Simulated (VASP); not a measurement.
Wanted: the native input for a VASP 6.6.1 run.

- Task: single point
- Functional: HSE06
- Potentials or basis: VASP PAW PBE potentials, release 64 (Hf_pv, O)
- Cutoff: 520 eV
- k mesh: 6 × 6 × 6
- Occupations: gaussian, width 0.01 eV
- Spin: no spin polarisation
- Dipole correction: no
- Grid for exact exchange (PRECFOCK): Normal
- Further INCAR settings: ALGO = Normal; EDIFF = 1e-07; NBANDS = 18
- Share of exact exchange: 0.25
- Screening parameter: 0.2079 1/Å

Crystal: HfO2.

```
Hf O
1.0
    -0.02997    2.52918    2.52918
     2.52918   -0.02997    2.52918
     2.49921    2.49921    0.00000
Hf O
1 2
Direct
  0.00000 0.00000 0.00000
  0.25169 0.25169 0.24831
  0.74831 0.74831 0.75169
```

This cell differs from its parent crystal: shear xy strain -2.4%.

The input as run:

POSCAR

```
HfO2
1.0
   -0.0299708105      2.5291823181      2.5291823181
    2.5291823181     -0.0299708105      2.5291823181
    2.4992115076      2.4992115076      0.0000000000
Hf O
1 2
Direct
    0.0000000000      0.0000000000      0.0000000000
    0.2516920748      0.2516920748      0.2483079252
    0.7483079252      0.7483079252      0.7516920748
```

INCAR.step1

```
SYSTEM = HfO2
PREC = Accurate ; ENCUT = 520
EDIFF = 1E-5 ; ISMEAR = 0
SIGMA = 0.01 ; LREAL = .FALSE.
LASPH = .TRUE. ; NELM = 60
ALGO = Normal ; ISIF = 2
LWAVE = .TRUE. ; LCHARG = .FALSE.
NBANDS = 18 ; GGA = PE
KPAR = 2
```

INCAR.step2

```
SYSTEM = HfO2
PREC = Accurate ; ENCUT = 520
EDIFF = 1E-7 ; ISMEAR = 0
SIGMA = 0.01 ; LREAL = .FALSE.
LASPH = .TRUE. ; NELM = 60
ALGO = Normal ; ISIF = 2
LWAVE = .FALSE. ; LCHARG = .FALSE.
GGA = PE ; LHFCALC = .TRUE.
HFSCREEN = 0.2079 ; PRECFOCK = Normal
NBANDS = 18 ; ISTART = 1
KPAR = 2
```

KPOINTS

```
Automatic mesh
0
G
  6 6 6
  0 0 0
```

Potentials or basis: VASP PAW PBE potentials, release 64 (Hf_pv, O).

Command:

```sh
$ cat potpaw_PBE.64/Hf_pv/POTCAR potpaw_PBE.64/O/POTCAR > POTCAR
$ cp INCAR.step1 INCAR
$ mpirun -np 2 vasp_std > vasp.out
$ cp INCAR.step2 INCAR
$ mpirun -np 2 vasp_std > vasp.out
```

Results of the run:

* Pressure: -5.2 GPa
* Largest force: 0.022 eV/Å
* Band gap on the k mesh: 5.36 eV

Caveat: the cell differs from its parent crystal (shear xy strain -2.4%); the cell stands under tension; the PAW data sets were made with another functional, which shifts forces and pressure a little; spin-orbit coupling is left out, which moves the levels of the heavy elements.

It took 62 min on 2 MPI ranks on Intel(R) Xeon(R) Platinum 8488C (Sapphire Rapids), with other jobs on the host, peak memory 0.27 GiB a rank.
